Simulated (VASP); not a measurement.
Write the native input for VASP 6.6.1 that does the following.

* Task: single point
* Functional: RPBE
* Potentials or basis: VASP PAW PBE potentials, release 64 (Co)
* Cutoff: 600 eV
* k mesh: 12 × 12 × 12
* Occupations: fermi-dirac, width 0.1 eV
* Spin: no spin polarisation
* Dipole correction: no
* Further INCAR settings: ALGO = Normal; EDIFF = 1e-06; NBANDS = 16

The structure of Co lies in POSCAR:

```
Co
1.0
    0.0000000000      2.5190866548      2.5190866548
    2.5190866548      0.0000000000      2.5190866548
    2.5190866548      2.5190866548      0.0000000000
Co
2
Direct
    0.1250000000      0.1250000000      0.1250000000
    0.8750000000      0.8750000000      0.8750000000
```

This isn't the form of Co at room conditions, which is hcp.

The input as run:

INCAR

```
SYSTEM = Co
ALGO = Normal ; EDIFF = 1E-6
ENCUT = 600 ; GGA = RP
GGA_COMPAT = .False. ; ISIF = 2
ISMEAR = -1 ; LASPH = .True.
LCHARG = .False. ; LREAL = .False.
LWAVE = .False. ; NBANDS = 16
NELM = 120 ; PREC = Accurate
SIGMA = 0.1
```

KPOINTS

```
k-points
0
Gamma
  12 12 12
  0 0 0
```

Potentials or basis: VASP PAW PBE potentials, release 64 (Co).

Run with:

```bash
$ cat potpaw_PBE.64/Co/POTCAR > POTCAR
$ mpirun -np 1 vasp_std > vasp.out
```

Results of the run:

| Quantity | Value |
| --- | --- |
| Pressure | -4.7 GPa |
| Band gap on the k mesh | zero (bands 9 and 10 overlap by 0.66 eV) |

Caveat: the cell stands under tension; the PAW data sets were made with another functional, which shifts forces and pressure a little; the run has no spin polarisation.

It took 22 s on 1 thread of Intel Xeon 8481C (shared host), peak memory 0.18 GiB.
